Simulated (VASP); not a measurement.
Set up this calculation in VASP 6.6.1, as the native input.

```
Task                   : electric field gradients
Functional             : PBE
Potentials or basis    : VASP PAW PBE potentials, release 64 (Se)
Cutoff                 : 400 eV
k mesh                 : 6 × 6 × 5
Occupations            : fermi-dirac, width 0.03 eV
Spin                   : no spin polarisation
Dipole correction      : no
Further INCAR settings : ALGO = Normal; EDIFF = 1e-08; NBANDS = 16
```

The structure of Se lies in POSCAR:

```
Se
1.0
    4.3661999489     -0.0218309997     -0.0218309997
   -2.2020061749      3.7921555737     -0.0079907005
   -0.0247680000     -0.0247680000      4.9536000000
Se
3
Direct
    0.2254000000      0.0000000000      0.3333333333
    0.0000000000      0.2254000000      0.6666666667
    0.7746000000      0.7746000000      0.0000000000
```

This cell differs from its parent crystal: equal xy, yz and zx shear strains of -1 %.

The input as run:

INCAR

```
SYSTEM = Se
PREC = Accurate
ENCUT = 400
EDIFF = 1E-8
ISMEAR = -1
SIGMA = 0.03
LREAL = .FALSE.
LASPH = .TRUE.
NELM = 120
ALGO = Normal
ISIF = 2
LWAVE = .FALSE.
LCHARG = .FALSE.
GGA = PE
LEFG = .TRUE.
NBANDS = 16
GGA_COMPAT = .FALSE.
```

KPOINTS

```
regular mesh
0
G
  6 6 5
  0 0 0
```

Potentials or basis: VASP PAW PBE potentials, release 64 (Se).

Run with:

```sh
$ cat potpaw_PBE.64/Se/POTCAR > POTCAR
$ mpirun -np 1 vasp_std > vasp.out
```

Results of the run:

* Pressure: 2.9 GPa
* Largest force: 0.531 eV/Å
* Band gap on the k mesh: 1.26 eV (least direct gap 1.50 eV)
* Largest electric field gradient by atom: Se -497.1, -510.0, -499.4 V/Å²

Caveat: the cell differs from its parent crystal (equal xy, yz and zx shear strains of -1 %); without QUAD_EFG the Cq values of the log hold for a quadrupole moment of 1 mb, not for the nuclei.

Run time: 52 s on 1 thread of AMD EPYC 7R13 Processor (Zen 3) (shared host), peak memory 0.17 GiB.
